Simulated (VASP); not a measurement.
Input of a VASP 6.6.1 run:

Contents of INCAR:

```
SYSTEM = AlRu
  PREC = Accurate
  ENCUT = 500
  EDIFF = 1E-7
  ISMEAR = -1
  SIGMA = 0.08
  LREAL = .False.
  LASPH = .True.
  NELM = 120
  ALGO = Normal
  ISIF = 3
  LWAVE = .False.
  LCHARG = .False.
  GGA = PS
  IBRION = 2
  NSW = 100
  EDIFFG = -0.002
  GGA_COMPAT = .False.
  NELMIN = 4
```

The input KPOINTS:

```
regular mesh
0
Gamma
  14 14 14
  0 0 0
```

File POSCAR:

```
AlRu
1.0
    2.9916000000      0.0000000000      0.0000000000
    0.0000000000      2.9916000000      0.0000000000
    0.0000000000      0.0000000000      2.9916000000
Al Ru
1 1
Direct
    0.0000000000      0.0000000000      0.0000000000
    0.5000000000      0.5000000000      0.5000000000
```

Potentials or basis: VASP PAW PBE potentials, release 64 (Al, Ru_pv).

Command:

```console
$ cat potpaw_PBE.64/Al/POTCAR potpaw_PBE.64/Ru_pv/POTCAR > POTCAR
$ mpirun -np 1 vasp_std > vasp.out
```

Estimate the space group after relaxing (to 0.1 Å).

Pm-3m (No. 221).

What does it give for the band gap on the k mesh?

Zero (an odd number of electrons rules out a gap without spin polarisation).

Estimate the relaxed volume.

13.19 Å³/atom.

Predict the relaxed cell.

a = 2.977 Å, b = 2.977 Å, c = 2.977 Å, α = 90.00°, β = 90.00°, γ = 90.00°.

The path:
```
step  energy change (eV)  largest force (eV/Å)  pressure (GPa)  volume (Å³)
   1              0.0000                0.0000           -3.08        26.77
   2              0.0059                0.0000            5.30        25.79
   3             -0.0038                0.0000           -0.02        26.39
```

Caveat: the PAW data sets were made with another functional, which shifts forces and pressure a little.

The PBEsol cell relaxation behind this (2 atoms in its input) needed 76 s (wall time) on one MPI rank of Intel Xeon (Emerald Rapids). The host was shared, so the time is rough.
